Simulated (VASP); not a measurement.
# LiH (F-43m) in VASP: vibrations by perturbation theory with PBE

Aim: the vibrations by perturbation theory of LiH with PBE.

Everything below comes from runs of VASP 6.6.1. Logs are shortened: lines on timing, memory, paths and dates and some standing lists are left out, and cuts for length are marked.

## 1. The cell of the first run

It takes space group F-43m (No. 216, cubic). Conventional cell: a = 4.287 Å, b = 4.287 Å, c = 4.287 Å, α = 90.00°, β = 90.00°, γ = 90.00°. Within 2.5 Å of Li (site symmetry -43m) lie 4 H at 1.86 Å. Within 2.5 Å of H (site symmetry -43m) lie 4 Li at 1.86 Å.

## 2. Vibrations by perturbation theory, PBE

File INCAR:

```
SYSTEM = LiH
PREC = Accurate ; ENCUT = 520
EDIFF = 1E-8 ; ISMEAR = 0
SIGMA = 0.01 ; LREAL = .FALSE.
LASPH = .TRUE. ; NELM = 80
ALGO = Normal ; ISIF = 2
LWAVE = .FALSE. ; LCHARG = .TRUE.
GGA = PE ; IBRION = 8
NSW = 1 ; LEPSILON = .TRUE.
```

File KPOINTS:

```
regular mesh
0
G
  12 12 12
  0 0 0
```

File POSCAR:

```
LiH
1.0
    0.0000000000      2.1436148890      2.1436148890
    2.1436148890      0.0000000000      2.1436148890
    2.1436148890      2.1436148890      0.0000000000
Li H
1 1
Direct
    0.7500000000      0.7500000000      0.7500000000
    0.5000000000      0.5000000000      0.5000000000
```

Potentials or basis: VASP PAW PBE potentials, release 64 (Li_sv, H).

Launch:

```
$ cat potpaw_PBE.64/Li_sv/POTCAR potpaw_PBE.64/H/POTCAR > POTCAR
$ mpirun -np 1 vasp_std > vasp.out
```

OUTCAR:

```text
SYSTEM = LiH
   PREC = Accurate
   ENCUT = 520
   EDIFF = 1E-8
   ISMEAR = 0
   LREAL = .FALSE.
   LASPH = .TRUE.
   NELM = 80
   ISIF = 2
   GGA = PE
   IBRION = 8
   NSW = 1
   LEPSILON = .TRUE.

 ion  position               nearest neighbor table
   1  0.750  0.750  0.750-
   2  0.500  0.500  0.500-

  LATTYP: Found a face centered cubic cell.
 ALAT       =     4.2872297780

  Lattice vectors:

 A1 = (   0.0000000000,   2.1436148890,   2.1436148890)
 A2 = (   2.1436148890,   0.0000000000,   2.1436148890)
 A3 = (   2.1436148890,   2.1436148890,   0.0000000000)

Analysis of symmetry for initial positions (statically):
=====================================================================
 Subroutine PRICEL returns:
 Original cell was already a primitive cell.

 Routine SETGRP: Setting up the symmetry group for a
 face centered cubic supercell.

 Subroutine GETGRP returns: Found 24 space group operations
 (whereof 24 operations were pure point group operations)
 out of a pool of 48 trial point group operations.

The static configuration has the point symmetry T_d .

Analysis of symmetry for dynamics (positions and initial velocities):
=====================================================================
 Subroutine PRICEL returns:
 Original cell was already a primitive cell.

 Routine SETGRP: Setting up the symmetry group for a
 face centered cubic supercell.

 Subroutine GETGRP returns: Found 24 space group operations
 (whereof 24 operations were pure point group operations)
 out of a pool of 48 trial point group operations.

The dynamic configuration has the point symmetry T_d .

 Subroutine INISYM returns: Found 24 space group operations
 (whereof 24 operations are pure point group operations),
 and found     1 'primitive' translations

----------------------------------------------------------------------------------------

                                     Primitive cell

  volume of cell :      19.7002

  direct lattice vectors                    reciprocal lattice vectors
     0.000000000  2.143614889  2.143614889    -0.233250852  0.233250852  0.233250852
     2.143614889  0.000000000  2.143614889     0.233250852 -0.233250852  0.233250852
     2.143614889  2.143614889  0.000000000     0.233250852  0.233250852 -0.233250852

  length of vectors
     3.031529249  3.031529249  3.031529249     0.404002327  0.404002327  0.404002327

  position of ions in fractional coordinates (direct lattice)
     0.750000000  0.750000000  0.750000000
     0.500000000  0.500000000  0.500000000

  ion indices of the primitive-cell ions
   primitive index   ion index
                 1           1
                 2           2

----------------------------------------------------------------------------------------

 KPOINTS: regular mesh

Automatic generation of k-mesh.
 Grid dimensions read from file:
 generate k-points for:   12   12   12

 Generating k-lattice:

[... 361 lines left out ...]
           0.000000     3.296496     0.000000
          -0.000000     0.000000     3.296496
 ------------------------------------------------------

 Free energy of the ion-electron system (eV)
  ---------------------------------------------------
  ---------------------------------------------------
  free energy    TOTEN  =        -0.14261829 eV

  energy without entropy =       -0.14261829

------------------------ aborting loop because EDIFF is reached ----------------------------------------

--------------------------------------- Ionic step        2  -------------------------------------------

------------------------ aborting loop because EDIFF is reached ----------------------------------------

--------------------------------------- Ionic step        3  -------------------------------------------

------------------------ aborting loop because EDIFF is reached ----------------------------------------

 PIEZOELECTRIC TENSOR FIELD DIRECTION 3  (e Angst)
 -----------------------------------------------------------------------------
     0.00065  0.12696  0.00000           (  0.00000  0.00145  0.00000)
     0.12696  0.00065  0.00000           (  0.00145  0.00000  0.00000)
     0.00000  0.00000 -0.00072           (  0.00000  0.00000  0.00000)

 PIEZOELECTRIC TENSOR FIELD DIRECTION 3  (C/m^2)
 -----------------------------------------------------------------------------
     0.00053  0.10326  0.00000
     0.10326  0.00053  0.00000
     0.00000  0.00000 -0.00058

--------------------------------------- Ionic step        4  -------------------------------------------

------------------------ aborting loop because EDIFF is reached ----------------------------------------

[... ionic steps 5 to 6 ...]

--------------------------------------- Ionic step        7  -------------------------------------------

 Free energy of the ion-electron system (eV)
  ---------------------------------------------------
  ---------------------------------------------------
  free energy    TOTEN  =        -0.01860505 eV

  energy without entropy =       -0.01860505

------------------------ aborting loop because EDIFF is reached ----------------------------------------

 INTERNAL STRAIN TENSOR  FOR ION    2  DIRECTION 1   (eV/Angst):
 -----------------------------------------------------------------------------
     0.00021  0.00000  0.00000
     0.00000 -0.00065  1.64252
     0.00000  1.64252 -0.00065

 MACROSCOPIC STATIC DIELECTRIC TENSOR (including local field effects in DFT)
 ------------------------------------------------------
           3.252656    -0.000000    -0.000000
          -0.000000     3.252656    -0.000000
           0.000000     0.000000     3.252656
 ------------------------------------------------------

 PIEZOELECTRIC TENSOR (including local field effects)  for field in x, y, z        (e  Angst)
          XX          YY          ZZ          XY          YZ          ZX
  --------------------------------------------------------------------------------
  x     0.00000     0.00000     0.00000     0.00000     0.12692    -0.00000
  y     0.00000     0.00000    -0.00000     0.00000     0.00000     0.12692
  z     0.00000     0.00000     0.00000     0.12692     0.00000     0.00000

 PIEZOELECTRIC TENSOR (including local field effects)  for field in x, y, z        (C/m^2)
          XX          YY          ZZ          XY          YZ          ZX
  --------------------------------------------------------------------------------
  x     0.00000     0.00000     0.00000     0.00000     0.10322    -0.00000
  y     0.00000     0.00000    -0.00000     0.00000     0.00000     0.10322
  z     0.00000     0.00000     0.00000     0.10322     0.00000     0.00000

 BORN EFFECTIVE CHARGES (including local field effects) (in |e|, cummulative output)
 ---------------------------------------------------------------------------------
 ion    1
    1     0.82098    -0.00000    -0.00000
    2     0.00000     0.82098     0.00000
    3     0.00000     0.00000     0.82098
 ion    2
    1    -0.82098     0.00000     0.00000
    2     0.00000    -0.82098     0.00000
    3     0.00000     0.00000    -0.82098

 INTERNAL STRAIN TENSOR FOR ION    2 for displacements in x,y,z  (eV/Angst):
          X           Y           Z          XY          YZ          ZX
  --------------------------------------------------------------------------------
  x    -0.00000    -0.00000    -0.00000     0.00000     1.64252     0.00000
  y    -0.00000    -0.00000    -0.00000     0.00000     0.00000     1.64252
  z    -0.00000    -0.00000    -0.00000     1.64252     0.00000     0.00000

 SECOND DERIVATIVES (NOT SYMMETRIZED)
 ------------------------------------
               1X          1Y          1Z          2X          2Y          2Z
  1X    -2.257618    0.000000    0.000000    2.257618    0.000000    0.000000
  1Y     0.000000   -2.257618    0.000000    0.000000    2.257618    0.000000
  1Z     0.000000    0.000000   -2.257618    0.000000    0.000000    2.257618
  2X     2.279903    0.000000    0.000000   -2.279903    0.000000    0.000000
  2Y     0.000000    2.279903    0.000000    0.000000   -2.279903    0.000000
  2Z     0.000000    0.000000    2.279903    0.000000    0.000000   -2.279903

 Eigenvectors and eigenvalues of the dynamical matrix
 ----------------------------------------------------

   1 f  =   25.217474 THz   158.446059 2PiTHz  841.164373 cm-1   104.291044 meV
             X         Y         Z           dx          dy          dz
      3.215422  3.215422  3.215422     0.351819   -0.000000    0.000000
      2.143615  2.143615  2.143615    -0.936068   -0.000000    0.000000
[... 21 lines left out ...]
   6 f/i=    0.040787 THz     0.256273 2PiTHz    1.360514 cm-1     0.168682 meV
             X         Y         Z           dx          dy          dz
      3.215422  3.215422  3.215422     0.776056   -0.457816   -0.253702
      2.143615  2.143615  2.143615     0.291679   -0.172069   -0.095353

--------------------------------------------------------------------------------------------------------

 MACROSCOPIC STATIC DIELECTRIC TENSOR IONIC CONTRIBUTION
 ------------------------------------------------------
           2.728788     0.000000    -0.000000
           0.000000     2.728788    -0.000000
          -0.000000    -0.000000     2.728788
 ------------------------------------------------------

 ELASTIC MODULI CONTR FROM IONIC RELAXATION (kBar)
 Direction    XX          YY          ZZ          XY          YZ          ZX
 --------------------------------------------------------------------------------
 XX          -0.0000      0.0000      0.0000      0.0000     -0.0000      0.0000
 YY           0.0000     -0.0000     -0.0000      0.0000      0.0000     -0.0000
 ZZ           0.0000     -0.0000     -0.0000     -0.0000      0.0000      0.0000
 XY           0.0000      0.0000     -0.0000    -83.7365      0.0000      0.0000
 YZ          -0.0000      0.0000      0.0000      0.0000    -83.7365     -0.0000
 ZX           0.0000     -0.0000      0.0000      0.0000     -0.0000    -83.7365
 --------------------------------------------------------------------------------

 PIEZOELECTRIC TENSOR IONIC CONTR  for field in x, y, z        (C/m^2)
          XX          YY          ZZ          XY          YZ          ZX
  --------------------------------------------------------------------------------
  x    -0.00000     0.00000     0.00000     0.00000    -0.44979    -0.00000
  y     0.00000    -0.00000     0.00000     0.00000    -0.00000    -0.44979
  z     0.00000     0.00000    -0.00000    -0.44979     0.00000     0.00000
```

It took 3.3 min on 1 thread of Intel Xeon Platinum 8375C at 2.90GHz (Ice Lake), shared host; peak memory 0.21 GiB.

What came out:

```
Electronic dielectric tensor (diagonal) : 3.25
Born charges (mean of the diagonal)     : Li +0.82; H -0.82 e
Highest phonon frequency at Γ           : 841 cm⁻¹
```

Phonon frequencies in cm⁻¹ (negative: imaginary):
```
              q point           frequencies
(0.000, 0.000, 0.000)  -1 -1 -1 841 841 841
```

Electronic dielectric tensor:
```
3.25 0.00 0.00
0.00 3.25 0.00
0.00 0.00 3.25
```

Born effective charge tensors (e):
atom 1, Li
```
0.82 0.00 0.00
0.00 0.82 0.00
0.00 0.00 0.82
```
atom 2, H
```
-0.82  0.00  0.00
 0.00 -0.82  0.00
 0.00  0.00 -0.82
```
